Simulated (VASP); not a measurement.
Na: single point with PBE

The system is Na.

```
CELL_PARAMETERS angstrom
3.57865 0.00000 0.00000
-1.78933 3.09920 0.00000
0.00000 0.00000 5.84630
ATOMIC_POSITIONS crystal
Na 0.33333 0.66667 0.25000
Na 0.66667 0.33333 0.75000
```

This cell differs from its parent crystal: strain -0.050 along x and y, -0.050 along z.

* Program: VASP 6.6.1
* Task: single point
* Functional: PBE
* Potentials or basis: VASP PAW PBE potentials, release 64 (Na_pv)
* Cutoff: 520 eV
* k mesh: 15 × 15 × 8
* Occupations: gaussian, width 0.15 eV
* Spin: no spin polarisation

```json
{
  "Pressure": "1.3 GPa",
  "Band gap on the k mesh": "zero (bands 7 and 8 overlap by 4.68 eV)"
}
```

Levels at points of the mesh, in eV from the Fermi level:
| k point | band 4 | band 5 | band 6 | band 7 | band 8 | band 9 | band 10 | band 11 |
| --- | --- | --- | --- | --- | --- | --- | --- | --- |
| (0.00, 0.00, 0.00) | -24.82 | -24.82 | -24.82 | -3.59 | 0.55 | 1.08 | 10.74 | 10.74 |
| (0.00, 0.00, 0.50) | -24.83 | -24.83 | -24.83 | -2.46 | -2.46 | 5.97 | 5.97 | 11.34 |

Wall time 110 s on 1 thread of Oxide Virtual Turin-like Processor (shared host), peak memory 0.19 GiB.

Caveat: the cell differs from its parent crystal (strain -0.050 along x and y, -0.050 along z).
